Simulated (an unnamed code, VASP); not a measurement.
LaHg: VASP beside the unnamed code

The input INCAR:

```
PREC     = Accurate       # precision mode
ENCUT    = 500            # plane-wave cutoff, eV
EDIFF    = 1E-7           # SCF threshold, eV
ISMEAR   = -1             # smearing method
SIGMA    = 0.05           # smearing width, eV
LREAL    = False          # projectors in reciprocal space
LASPH    = True           # aspherical terms in the spheres
NELM     = 200            # most SCF steps
ALGO     = Normal         # electronic algorithm
ISIF     = 3              # what is computed and relaxed
LWAVE    = False          # write WAVECAR
LCHARG   = False          # write CHGCAR
GGA      = PS             # functional
IBRION   = 2              # ionic algorithm
NSW      = 100            # ionic steps
EDIFFG   = -0.002         # ionic threshold
GGA_COMPAT= False        
NELMIN   = 4            
LMAXMIX  = 6              # l up to which the mixer works
```

File KPOINTS:

```
regular mesh
0
Gamma
  8 8 8
```

POSCAR

```
LaHg
1.0
    3.8640000000      0.0000000000      0.0000000000
    0.0000000000      3.8640000000      0.0000000000
    0.0000000000      0.0000000000      3.8640000000
La Hg
1 1
Direct
    0.5000000000      0.5000000000      0.5000000000
    0.0000000000      0.0000000000      0.0000000000
```

Input for the unnamed code:

```yaml
crystal:
  lattice:
    - [3.864, 0.0, 0.0]
    - [0.0, 3.864, 0.0]
    - [0.0, 0.0, 3.864]
  atoms:
    - { symbol: La, position: [0.5, 0.5, 0.5] }
    - { symbol: Hg, position: [0.0, 0.0, 0.0] }
kpoints:
  mp_grid: { grid: [8, 8, 8] }
scf:
  occupations: { method: fermi_dirac, width: 0.05 }
hamiltonian:
  xc: pbesol
  pseudopotentials: { kind: paw }
relax:
  f_tol: 0.002
  max_steps: 80
  cell: {}
output:
  forces: true
  stress: true
```

Alike in both runs: task relaxation of cell and atoms; functional PBEsol; k mesh 8 × 8 × 8; occupations fermi-dirac, width 0.05 eV; no spin polarisation.

|  | VASP | unnamed code |
| --- | --- | --- |
| version | VASP 6.6.1 | unnamed code |
| potentials or method | VASP PAW PBE potentials, release 64 (La, Hg) | PAW with the unnamed code's default frozen-core files, scalar-relativistic |
| plane-wave cutoff (eV) | 500 | 420 |
| valence electrons in the cell | 23 | 31 |

```csv
,VASP,unnamed code,unnamed code less VASP
relaxed volume (Å³/atom),28.34,28.34,0.000
relaxed length of the cell vector where the two differ most in proportion (Å),3.841,3.841,0.0000
```

VASP's potentials were made for PBE, not for PBEsol. VASP's potentials hold 23 valence electrons a cell and the unnamed code's 31, so a difference there can come from the potentials and not from the codes.

Neither program's run includes spin-orbit coupling.

Time and hardware:

|  | VASP | unnamed code |
| --- | --- | --- |
| wall time | not given | 7.6 s |
| run on | 1 core | 1 thread |
| processor | Intel Xeon 8481C | Arm Neoverse V2 |
| launch command | `mpirun -np 1 vasp_std > vasp.out` | `dft run input.yaml --threads 1 --pin off --max-ram 3072MiB --backend cpu --events-out ev --progress --plain --runs-dir out` |

Each time is that of a single run on a shared host, so it is rough. The unnamed code's time covers its whole relaxation, of 4 steps. The unnamed code was a development build.
